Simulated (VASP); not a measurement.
# MnO (Fm-3m) in VASP: further runs

The runs below take MnO through single point, with PBE.

Program: VASP 6.6.1. These are calculated values, not measurements. Logs are shortened: lines on timing, memory, paths and dates and some standing lists are left out, and cuts for length are marked.

## (1) The cell of the first run

Symmetry: Fm-3m, No. 225, cubic system. Conventional cell: a = 4.445 Å, b = 4.445 Å, c = 4.445 Å, α = 90.00°, β = 90.00°, γ = 90.00°. Mn (site symmetry m-3m) has 6 O at 2.22 Å within 2.9 Å. Within 2.9 Å of O (site symmetry m-3m) lie 6 Mn at 2.22 Å.

## (2) Single point, PBE

INCAR reads:

```
SYSTEM = MnO
  ALGO = Normal
  EDIFF = 1E-6
  ENCUT = 600
  GGA = PE
  GGA_COMPAT = .False.
  ISIF = 2
  ISMEAR = -1
  LASPH = .True.
  LCHARG = .False.
  LREAL = .False.
  LWAVE = .False.
  NBANDS = 27
  NELM = 120
  PREC = Accurate
  SIGMA = 0.03
```

KPOINTS reads:

```
k-points
0
Gamma
  8 8 8
  0 0 0
```

POSCAR reads:

```
MnO
1.0
    4.4448000000      2.2224000000      2.2224000000
    2.2224000000      4.4448000000      2.2224000000
    2.2224000000      2.2224000000      4.4448000000
Mn O
2 2
Direct
    0.0000000000      0.0000000000      0.0000000000
    0.5000000000      0.5000000000      0.5000000000
    0.2500000000      0.2500000000      0.2500000000
    0.7500000000      0.7500000000      0.7500000000
```

Potentials or basis: VASP PAW PBE potentials, release 64 (Mn_pv, O).

Run with:

```bash
$ cat potpaw_PBE.64/Mn_pv/POTCAR potpaw_PBE.64/O/POTCAR > POTCAR
$ mpirun -np 1 vasp_std > vasp.out
```

OUTCAR:

```text
SYSTEM = MnO
   EDIFF = 1E-6
   ENCUT = 600
   GGA = PE
   ISIF = 2
   ISMEAR = -1
   LASPH = .True.
   LREAL = .False.
   NELM = 120
   PREC = Accurate

 ion  position               nearest neighbor table
   1  0.000  0.000  0.000-   4 2.22   4 2.22   4 2.22   3 2.22   3 2.22   3 2.22   2 3.14   2 3.14
                             2 3.14   2 3.14   2 3.14   2 3.14
   2  0.500  0.500  0.500-   3 2.22   3 2.22   3 2.22   4 2.22   4 2.22   4 2.22   1 3.14   1 3.14
                             1 3.14   1 3.14   1 3.14   1 3.14
   3  0.250  0.250  0.250-   1 2.22   1 2.22   1 2.22   2 2.22   2 2.22   2 2.22
   4  0.750  0.750  0.750-   2 2.22   2 2.22   2 2.22   1 2.22   1 2.22   1 2.22

  LATTYP: Found a trigonal (rhomboedric) cell.
 ALAT       =     5.4437460044
 COS(alpha) =     0.8333333333

  Lattice vectors:

 A1 = (   4.4448000000,   2.2224000000,   2.2224000000)
 A2 = (   2.2224000000,   4.4448000000,   2.2224000000)
 A3 = (   2.2224000000,   2.2224000000,   4.4448000000)

Analysis of symmetry for initial positions (statically):
=====================================================================
 Subroutine PRICEL returns following result:

  LATTYP: Found a face centered cubic cell.
 ALAT       =     4.4448000000

  Lattice vectors:

 A1 = (   0.0000000000,  -2.2224000000,   2.2224000000)
 A2 = (  -2.2224000000,   0.0000000000,   2.2224000000)
 A3 = (  -2.2224000000,  -2.2224000000,   0.0000000000)

   2 primitive cells build up your supercell.

 Routine SETGRP: Setting up the symmetry group for a
 trigonal (rhombohedral) supercell.

 Subroutine GETGRP returns: Found 12 space group operations
 (whereof 12 operations were pure point group operations)
 out of a pool of 12 trial point group operations.

The static configuration has the point symmetry D_3d.

Analysis of symmetry for dynamics (positions and initial velocities):
=====================================================================
 Subroutine PRICEL returns following result:

  LATTYP: Found a face centered cubic cell.
 ALAT       =     4.4448000000

  Lattice vectors:

 A1 = (   0.0000000000,  -2.2224000000,   2.2224000000)
 A2 = (  -2.2224000000,   0.0000000000,   2.2224000000)
 A3 = (  -2.2224000000,  -2.2224000000,   0.0000000000)

   2 primitive cells build up your supercell.

 Routine SETGRP: Setting up the symmetry group for a
 trigonal (rhombohedral) supercell.

 Subroutine GETGRP returns: Found 12 space group operations
 (whereof 12 operations were pure point group operations)
 out of a pool of 12 trial point group operations.

The dynamic configuration has the point symmetry D_3d.
[... 92 lines left out ...]
   ICHARG =      2    charge: 1-file 2-atom 10-const
   ISPIN  =      1    spin polarized calculation?
   LNONCOLLINEAR =      F non collinear calculations
   LSORBIT =      F    spin-orbit coupling
   LASPH  =      T    aspherical Exc in radial PAW
   ENCUT  =  600.0 eV  44.10 Ry    6.64 a.u.  10.87 10.87 10.87*2*pi/ulx,y,z
   NELM   =    120;   NELMIN=  2; NELMDL= -5     # of ELM steps
   EDIFF  = 0.1E-05   stopping-criterion for ELM
   LREAL  =      F    real-space projection
[... 7 lines left out ...]
   TEBEG  =    0.0;   TEEND  =   0.0 temperature during run
   PSTRESS=    0.0 pullay stress
   NELECT =      38.0000    total number of electrons
   NUPDOWN=      -1.0000    fix difference up-down
   EMIN   =  10.00;   EMAX   =-10.00  energy-range for DOS
   EFERMI =   0.00;   METHOD = LEGACY
   ISMEAR =    -1;   SIGMA  =   0.03  broadening in eV -4-tet -1-fermi 0-gaus
   EFERMI_NEDOS =   21; number of points for ismear=-14 and -15
   IALGO  =     38    algorithm
   IMIX   =      4    mixing-type and parameters
     AMIX     =   0.40;   BMIX     =  1.00
     AMIX_MAG =   1.60;   BMIX_MAG =  1.00
  volume/ion in A,a.u.               =      10.98        74.07
  Fermi-wavevector in a.u.,A,eV,Ry     =   1.560129  2.948216 33.116609  2.434002
  Thomas-Fermi vector in A             =   2.663386
   LORBIT       =      0    0 simple, 1 ext, 2 COOP (PROOUT), +10 PAW based schemes
   GGA     = PE    functional components
   LHFCALC =     F    Hartree Fock is set to
   AEXX    =    0.0000 exact exchange contribution
   IVDW    =     0    specifies the selected vdW correction
   LEPSILON=     F    determine dielectric tensor
   LRPA    =     F    only Hartree local field effects (RPA)
 non-spin polarized calculation
  energy-cutoff  :      600.00
  volume of cell :       43.91
 maximum number of plane-waves:      1494
 NGX is ok and might be reduce to    48
   NGX = 21   NGY = 21   NGZ = 21

 number of electron      37.9999996 magnetization

 Free energy of the ion-electron system (eV)
  ---------------------------------------------------
  ext. energy  EPLUGINS =         0.00000000
  ---------------------------------------------------
  free energy    TOTEN  =       -28.50134526 eV

  energy without entropy =      -28.45259391  energy(sigma->0) =      -28.47696958

 E-fermi :   7.0138     XC(G=0): -12.0149

 val. band max:        7.0134637152   @ k =  -0.3750  -0.3750   0.1250
 cond. band min:       7.0177791092   @ k =  -0.3750   0.3750   0.3750
 fundamental gap:      0.0043153941
 Fermi energy:         7.0137743654

 k-point     1 :       0.0000    0.0000    0.0000
  band No.  band energies     occupation
      1     -41.1574      2.00000
      2     -41.0959      2.00000
      3     -41.0959      2.00000
      4     -41.0882      2.00000
      5     -41.0872      2.00000
      6     -41.0872      2.00000
[... 709 lines left out ...]
     26      13.3643      0.00000
     27      16.0468      0.00000

 [... further k-points ...]

------------------------ aborting loop because EDIFF is reached ----------------------------------------

  FORCE on cell =-STRESS in cart. coord.  units (eV):
  Direction    XX          YY          ZZ          XY          YZ          ZX
  --------------------------------------------------------------------------------------
  -------------------------------------------------------------------------------------
  Total       -9.3346027     -9.3346027     -9.3346027      0.0186059      0.0186059      0.0186059
  in kB     -340.6275286   -340.6275286   -340.6275286      0.6789461      0.6789461      0.6789461
  external PRESSURE =    -340.6275286 kB  Pullay stress =       0.0000000 kB

 VOLUME and BASIS-vectors are now :
 -----------------------------------------------------------------------------
  energy-cutoff  :      600.00
  volume of cell :       43.91
      direct lattice vectors                 reciprocal lattice vectors
     4.444800000  2.222400000  2.222400000     0.337473002 -0.112491001 -0.112491001
     2.222400000  4.444800000  2.222400000    -0.112491001  0.337473002 -0.112491001
     2.222400000  2.222400000  4.444800000    -0.112491001 -0.112491001  0.337473002

 POSITION                                       TOTAL-FORCE (eV/Angst)
 -----------------------------------------------------------------------------------
      0.00000      0.00000      0.00000        -0.000000      0.000000      0.000000
      4.44480      4.44480      4.44480         0.000000     -0.000000      0.000000
      2.22240      2.22240      2.22240        -0.000000      0.000000     -0.000000
      6.66720      6.66720      6.66720         0.000000      0.000000     -0.000000
 -----------------------------------------------------------------------------------
    total drift:                                0.000000     -0.000000     -0.000000

  FREE ENERGIE OF THE ION-ELECTRON SYSTEM (eV)
  ---------------------------------------------------
  free  energy   TOTEN  =       -28.5013452575 eV

  energy  without entropy=      -28.4525939079  energy(sigma->0) =      -28.47696958
```

Wall time 7.5 min (1 thread of Oxide Virtual Turin-like, shared host); peak memory 0.33 GiB.

What came out:

```yaml
Free_energy: -28.5013 eV
Pressure: -34.1 GPa
Band_gap_on_the_k_mesh: zero (bands 19 and 20 overlap by 0.75 eV)
```

Caveat: the cell stands under tension; the run has no spin polarisation; semilocal functionals often make such compounds metallic where correlation or magnetic order opens a gap, which also shifts bond lengths.

## (3) Single point, PBE, collinear spin, ferromagnetic start

INCAR reads:

```
SYSTEM = MnO
ALGO     = Normal         ! electronic algorithm
EDIFF    = 1E-6           ! SCF threshold, eV
ENCUT    = 600            ! plane-wave cutoff, eV
GGA      = PE             ! functional
GGA_COMPAT= .False.      
ISIF     = 2              ! what is computed and relaxed
ISMEAR   = -1             ! smearing method
ISPIN    = 2              ! spin polarisation
LASPH    = .True.         ! aspherical terms in the spheres
LCHARG   = .False.        ! write CHGCAR
LMAXMIX  = 4              ! l up to which the mixer works
LORBIT   = 11             ! projections on sites
LREAL    = .False.        ! projectors in reciprocal space
LWAVE    = .False.        ! write WAVECAR
MAGMOM   = 4.5 4.5 0 0    ! initial moments
NBANDS   = 31             ! bands
NELM     = 200            ! most SCF steps
PREC     = Accurate       ! precision mode
SIGMA    = 0.03           ! smearing width, eV
```

KPOINTS is that of step 2.

POSCAR is that of step 2.

Potentials or basis: VASP PAW PBE potentials, release 64 (Mn_pv, O).

Run with:

```bash
$ cat potpaw_PBE.64/Mn_pv/POTCAR potpaw_PBE.64/O/POTCAR > POTCAR
$ mpirun -np 1 vasp_std > vasp.out
```

It took 15 min on 1 thread of Oxide Virtual Turin-like, shared host; peak memory 0.46 GiB.

The run converged. Its results:

```yaml
Free_energy: -32.8152 eV
Pressure: -0.4 GPa
Net_moment: 9.51 μB per cell
Site_moments: Mn +4.32; O +0.20 μB
Valence_electrons_inside_the_program's_atomic_spheres: Mn 11.36; O 4.97
```

Levels at points of the mesh, in eV from the Fermi level:
Spin up:
```csv
k point,band 20,band 21,band 22,band 23,band 24,band 25,band 26,band 27,band 28,band 29
"(0.00, 0.00, 0.00)",-2.30,-2.30,-1.86,-0.50,0.22,0.22,3.50,7.76,11.91,11.91
"(0.50, 0.00, 0.00)",-1.95,-1.05,-1.05,-0.90,-0.90,5.52,5.52,7.84,7.84,9.46
"(0.50, 0.50, 0.00)",-2.03,-1.90,-1.86,0.22,0.22,3.50,5.05,7.76,7.84,10.44
"(0.50, 0.50, 0.50)",-2.53,-0.86,-0.86,-0.86,-0.86,2.15,2.15,9.95,9.95,14.04
```
Spin down:
| k point | band 12 | band 13 | band 14 | band 15 | band 16 | band 17 |
| --- | --- | --- | --- | --- | --- | --- |
| (0.00, 0.00, 0.00) | -3.36 | -3.36 | -3.36 | 0.75 | 0.75 | 0.75 |
| (0.50, 0.00, 0.00) | -5.22 | -4.61 | -4.61 | 0.57 | 0.57 | 2.15 |
| (0.50, 0.50, 0.00) | -4.84 | -4.33 | -4.33 | -0.82 | 1.94 | 1.97 |
| (0.50, 0.50, 0.50) | -4.21 | -4.21 | -4.21 | 1.09 | 1.09 | 1.34 |

Caveat: semilocal functionals often make such compounds metallic where correlation or magnetic order opens a gap, which also shifts bond lengths; the run started ferromagnetic, and an antiferromagnetic order may lie lower in energy.

## (4) Single point, PBE, collinear spin, antiferromagnetic start

INCAR reads:

```
SYSTEM = MnO
PREC = Accurate
ENCUT = 600
EDIFF = 1E-6
ISMEAR = -1
SIGMA = 0.03
LREAL = .False.
LASPH = .True.
NELM = 200
ALGO = Normal
ISIF = 2
LWAVE = .False.
LCHARG = .True.
ISPIN = 2
MAGMOM = 4.5 -4.5 0 0
LORBIT = 11
LMAXMIX = 4
GGA = PE
LELF = .True.
LVHAR = .True.
NBANDS = 31
GGA_COMPAT = .False.
```

KPOINTS reads:

```
Automatic mesh
0
Gamma
  8 8 8
  0 0 0
```

POSCAR is that of step 3.

Run with:

```bash
$ cat potpaw_PBE.64/Mn_pv/POTCAR potpaw_PBE.64/O/POTCAR > POTCAR
$ mpirun -np 1 vasp_std > vasp.out
```

Run time: 14 min. Hardware: 1 thread of Oxide Virtual Turin-like, shared host; peak memory 0.46 GiB.

The run converged, but its numbers aren't listed here, since they failed a check.

Caveat: the result breaks the symmetry of the cell.

## (5) Single point, PBE, collinear spin, ferromagnetic start

INCAR reads:

```
PREC = Accurate ; ENCUT = 600
EDIFF = 1E-6 ; ISMEAR = -1
SIGMA = 0.03 ; LREAL = F
LASPH = T ; NELM = 200
ALGO = Normal ; ISIF = 2
LWAVE = F ; LCHARG = F
ISPIN = 2 ; MAGMOM = 4.44 4.44 0.25 0.25
LORBIT = 11 ; LMAXMIX = 4
GGA = PE ; NBANDS = 31
GGA_COMPAT = F
```

KPOINTS reads:

```
regular mesh
0
Gamma
  8 8 8
```

POSCAR is that of step 4.

Run with:

```bash
$ cat potpaw_PBE.64/Mn_pv/POTCAR potpaw_PBE.64/O/POTCAR > POTCAR
$ mpirun -np 1 vasp_std > vasp.out
```

It took 17 min on 1 thread of Oxide Virtual Turin-like, shared host; peak memory 0.46 GiB.

The run converged. Its results:

- Free energy: -32.8152 eV
- Pressure: -0.4 GPa
- Net moment: 9.51 μB per cell
- Site moments: Mn +4.32; O +0.20 μB
- Valence electrons inside the program's atomic spheres: Mn 11.36; O 4.97

Levels at points of the mesh, in eV from the Fermi level:
Spin up:
```
           k point  band 21  band 22  band 23  band 24  band 25  band 26  band 27  band 28
(0.00, 0.00, 0.00)    -2.30    -1.86    -0.50     0.22     0.22     3.50     7.76    11.91
(0.50, 0.00, 0.00)    -1.05    -1.05    -0.90    -0.90     5.52     5.52     7.84     7.84
(0.50, 0.50, 0.00)    -1.90    -1.86     0.22     0.22     3.50     5.05     7.76     7.84
(0.50, 0.50, 0.50)    -0.86    -0.86    -0.86    -0.86     2.15     2.15     9.95     9.95
```
Spin down:
```tsv
k point	band 11	band 12	band 13	band 14	band 15	band 16	band 17	band 18
(0.00, 0.00, 0.00)	-4.84	-3.36	-3.36	-3.36	0.75	0.75	0.75	0.81
(0.50, 0.00, 0.00)	-5.22	-5.22	-4.61	-4.61	0.57	0.57	2.15	2.15
(0.50, 0.50, 0.00)	-4.84	-4.84	-4.33	-4.33	-0.82	1.94	1.97	1.98
(0.50, 0.50, 0.50)	-4.21	-4.21	-4.21	-4.21	1.09	1.09	1.34	1.34
```

Caveat: semilocal functionals often make such compounds metallic where correlation or magnetic order opens a gap, which also shifts bond lengths; the run started ferromagnetic, and an antiferromagnetic order may lie lower in energy. With open d or f shells a metallic result of PBE can be an artefact of self-interaction; +U or a hybrid may open a gap.

The gap in the log of VASP goes by the Fermi energy; the results here count the filled bands.